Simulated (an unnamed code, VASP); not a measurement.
# Two plane-wave programs on SiO2

```
Si O
1.0
     4.98770    0.00000    0.00000
     0.00000    4.98770    0.00000
     0.00000    0.00000    6.96970
Si O
4 8
Direct
  0.30337 0.30337 0.00000
  0.19663 0.80337 0.25000
  0.69663 0.69663 0.50000
  0.80337 0.19663 0.75000
  0.23756 0.11287 0.18327
  0.38713 0.73756 0.43327
  0.76244 0.88713 0.68327
  0.61287 0.26244 0.93327
  0.73756 0.38713 0.56673
  0.88713 0.76244 0.31673
  0.26244 0.61287 0.06673
  0.11287 0.23756 0.81673
```

Alike in both runs: task electric field gradients; functional r2SCAN; k mesh 5 × 5 × 4; occupations fermi-dirac, width 0.02 eV; no spin polarisation.

```csv
,VASP,unnamed code
version,VASP 6.6.1,unnamed code
potentials or method,"VASP PAW PBE potentials, release 64 (Si, O)","plane-wave PAW, scalar-relativistic"
plane-wave cutoff (eV),520,500
valence electrons in the cell,64,64
```

```tsv
	VASP	unnamed code	unnamed code less VASP
gap on the k mesh at the Fermi level (eV)	6.24	6.24	0.000
pressure (GPa)	-3.5	-3.7	-0.18
traceless stress, the component that is largest in VASP (GPa)	-0.52	-0.49	+0.026
rms of the force components (eV/Å)	0.137	0.136	-0.0011
size of Vzz on the site where it differs most (V/Å²)	89.4	94.0	+4.62
```

VASP's potentials were made for PBE, not for r2SCAN. Atom by atom the forces differ by 0.009 eV/Å (rms over components).

Cost of the runs:

|  | VASP | unnamed code |
| --- | --- | --- |
| wall time | not given | 35 s |
| run on | 1 core | 1 thread |
| processor | Intel Xeon Platinum 8488C (Sapphire Rapids) | Arm Neoverse V2 |
| launch command | `mpirun -np 1 vasp_std > vasp.out` | `dft run input.yaml --threads 1 --pin off --max-ram 2560MiB --backend cpu --events-out ev --progress --plain --runs-dir out` |

Each time is that of a single run on a shared host, so it is rough. A time includes anything else that the run computed. The unnamed code was a development build. These times show the scale of the cost.
